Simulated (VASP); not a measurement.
Write the native input for VASP 6.6.1 that does the following.

| Property | Result |
| --- | --- |
| Task | single point |
| Functional | PBE |
| Potentials or basis | VASP PAW PBE potentials, release 64 (Ta_pv, Bi_d, O) |
| Cutoff | 600 eV |
| k mesh | 6 × 6 × 4 |
| Occupations | gaussian, width 0.1 eV |
| Spin | no spin polarisation |
| Dipole correction | no |
| Further INCAR settings | ALGO = Normal; EDIFF = 1e-06; NBANDS = 23 |

The structure of TaBiO lies in POSCAR:

```
TaBiO
1.0
    3.2011136211      0.0000000000      0.0000000000
   -1.6005568105      2.7722457162      0.0000000000
    0.0000000000      0.0000000000      6.7727018095
Ta Bi O
1 1 1
Direct
    0.3333333333      0.6666666667      0.0691944423
    0.0000000000      0.0000000000      0.7091796050
    0.6666666667      0.3333333333      0.2216269627
```

The cell was generated, and may not be a known phase.

These files were run (other wordings do the same):

INCAR

```
ALGO     = Normal         # electronic algorithm
EDIFF    = 1E-6           # SCF threshold, eV
ENCUT    = 600            # plane-wave cutoff, eV
GGA      = PE             # functional
GGA_COMPAT= F            
ISIF     = 2              # what is computed and relaxed
ISMEAR   = 0              # smearing method
LASPH    = T              # aspherical terms in the spheres
LCHARG   = F              # write CHGCAR
LREAL    = F              # projectors in reciprocal space
LWAVE    = F              # write WAVECAR
NBANDS   = 23             # bands
NELM     = 120            # most SCF steps
PREC     = Accurate       # precision mode
SIGMA    = 0.1            # smearing width, eV
```

KPOINTS

```
k-points
0
Gamma
  6 6 4
```

Potentials or basis: VASP PAW PBE potentials, release 64 (Ta_pv, Bi_d, O).

The run is started by

```bash
$ cat potpaw_PBE.64/Ta_pv/POTCAR potpaw_PBE.64/Bi_d/POTCAR potpaw_PBE.64/O/POTCAR > POTCAR
$ mpirun -np 1 vasp_std > vasp.out
```

Results of the run:

```json
{
  "Pressure": "0.6 GPa",
  "Largest force": "0.230 eV/Å",
  "Band gap on the k mesh": "zero (bands 16 and 17 overlap by 0.82 eV)"
}
```

Caveat: the k points lie up to 0.38 Å⁻¹ apart, too coarse for converged energies and pressures of a metal; spin-orbit coupling is left out, which moves the levels of the heavy elements.

Wall time 36 s on 1 thread of Intel Xeon 8481C (shared host), peak memory 0.22 GiB.
